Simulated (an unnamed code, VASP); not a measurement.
## Two plane-wave programs on Rb3LuTe4

The input INCAR:

```
PREC = Accurate
ENCUT = 520
EDIFF = 1E-7
ISMEAR = 0
SIGMA = 0.1
LREAL = False
LASPH = True
NELM = 80
ALGO = Normal
ISIF = 2
LWAVE = False
LCHARG = False
GGA = PE
NBANDS = 48
```

File KPOINTS:

```
Automatic mesh
0
Gamma
  4 4 4
```

POSCAR

```
Rb3LuTe4
1.0
    6.5139083200      0.0000000000      0.0000000000
    0.0000000000      6.5139083200      0.0000000000
    0.0000000000      0.0000000000      6.5139083200
Rb Lu Te
3 1 4
Direct
    0.0000000000      0.0000000000      0.5000000000
    0.0000000000      0.5000000000      0.0000000000
    0.5000000000      0.0000000000      0.0000000000
    0.5000000000      0.5000000000      0.5000000000
    0.0000000000      0.0000000000      0.0000000000
    0.5000000000      0.5000000000      0.0000000000
    0.5000000000      0.0000000000      0.5000000000
    0.0000000000      0.5000000000      0.5000000000
```

Input for the unnamed code:

```yaml
crystal:
  lattice:
    - [6.51390832, 0.0, 0.0]
    - [0.0, 6.51390832, 0.0]
    - [0.0, 0.0, 6.51390832]
  atoms:
    - { symbol: Rb, position: [0.0, 0.0, 0.5] }
    - { symbol: Rb, position: [0.0, 0.5, 0.0] }
    - { symbol: Rb, position: [0.5, 0.0, 0.0] }
    - { symbol: Lu, position: [0.5, 0.5, 0.5] }
    - { symbol: Te, position: [0.0, 0.0, 0.0] }
    - { symbol: Te, position: [0.5, 0.5, 0.0] }
    - { symbol: Te, position: [0.5, 0.0, 0.5] }
    - { symbol: Te, position: [0.0, 0.5, 0.5] }
basis:
  ecutwfc: 420
kpoints:
  mp_grid: { grid: [4, 4, 4] }
hamiltonian:
  xc: pbe
scf:
  occupations: { method: gaussian, width: 0.1 }
  lower_state_search: "off"
output:
  forces: true
  stress: true
  eigenvalues: true
```

Change from the starting cell: species swapped into the Ba3SrO4 type (Pm-3m, No. 221).

Alike in both runs: task single point; functional PBE; k mesh 4 × 4 × 4; occupations gaussian, width 0.1 eV; no spin polarisation.

|  | VASP | unnamed code |
| --- | --- | --- |
| version | VASP 6.6.1 | unnamed code |
| potentials or method | VASP PAW PBE potentials, release 64 (Rb_sv, Lu, Te) | scalar-relativistic, plane waves, PAW |
| plane-wave cutoff (eV) | 520 | 420 |
| valence electrons in the cell | 76 | 116 |

```csv
,VASP,unnamed code,unnamed code less VASP
gap on the k mesh at the Fermi level (eV),none,none,-
pressure (GPa),5.0,4.9,-0.07
```

A gap of «none» marks a metal or a gap that the smearing closes. VASP's potentials hold 76 valence electrons a cell and the unnamed code's 116, so a difference there can come from the potentials and not from the codes.

Neither program's run includes spin-orbit coupling.

Time and hardware:

|  | unnamed code | VASP |
| --- | --- | --- |
| wall time | 26 s | not given |
| run on | 1 thread | 1 core |
| processor | Arm Neoverse N1 | Intel Xeon Platinum 8259CL (Skylake/Cascade Lake) |
| launch command | `dft run input.yaml --threads 1 --pin off --max-ram 2048MiB --backend cpu --events-out ev --progress --plain --runs-dir out` | `mpirun -np 1 vasp_std > vasp.out` |

Each time is that of a single run on a shared host, so it is rough. A time includes anything else that the run computed. The unnamed code was a development build. These times show the scale of the cost.
